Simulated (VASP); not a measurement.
A run of VASP 6.6.1 is set up as follows.

Contents of INCAR:

```
SYSTEM = CoO
  PREC = Accurate
  ENCUT = 520
  EDIFF = 1E-6
  ISMEAR = -1
  SIGMA = 0.05
  LREAL = .FALSE.
  LASPH = .TRUE.
  NELM = 150
  ALGO = Normal
  ISIF = 2
  LWAVE = .FALSE.
  LCHARG = .FALSE.
  ISPIN = 2
  MAGMOM = 2 -1 0 0
  LORBIT = 11
  LMAXMIX = 4
  GGA = PS
  NBANDS = 27
```

File KPOINTS:

```
regular mesh
0
G
  10 10 5
  0 0 0
```

The input POSCAR:

```
CoO
1.0
    3.1976457435      0.0000000000      0.0000000000
   -1.5988228718      2.7692424462      0.0000000000
    0.0000000000      0.0000000000      5.2287097100
Co O
2 2
Direct
    0.3333333333      0.6666666667      0.5033624100
    0.0000000000      0.0000000000      0.0034741400
    0.3333333333      0.6666666667      0.8715556000
    0.0000000000      0.0000000000      0.3716088500
```

Potentials or basis: VASP PAW PBE potentials, release 64 (Co, O).

Command:

```bash
$ cat potpaw_PBE.64/Co/POTCAR potpaw_PBE.64/O/POTCAR > POTCAR
$ mpirun -np 1 vasp_std > vasp.out
```

(1) Estimate the site moments.

(2) Estimate the band gap on the k mesh.

(3) What does it give for the net moment?

(4) What does it give for the largest force?

Answers

(1) Co +2.23, -2.23; O -0.16, +0.15 μB.

(2) zero (filled and empty bands overlap).

(3) 0.00 μB per cell.

(4) 0.097 eV/Å.

Caveat: the cell stands under tension; the PAW data sets were made with another functional, which shifts forces and pressure a little; semilocal functionals often make such compounds metallic where correlation or magnetic order opens a gap, which also shifts bond lengths.

Cost: the PBEsol single point behind this (4 atoms in its input) took 70 s of wall time on one MPI rank of Intel Xeon 6975P-C (Granite Rapids). The host was shared, so the time is rough.
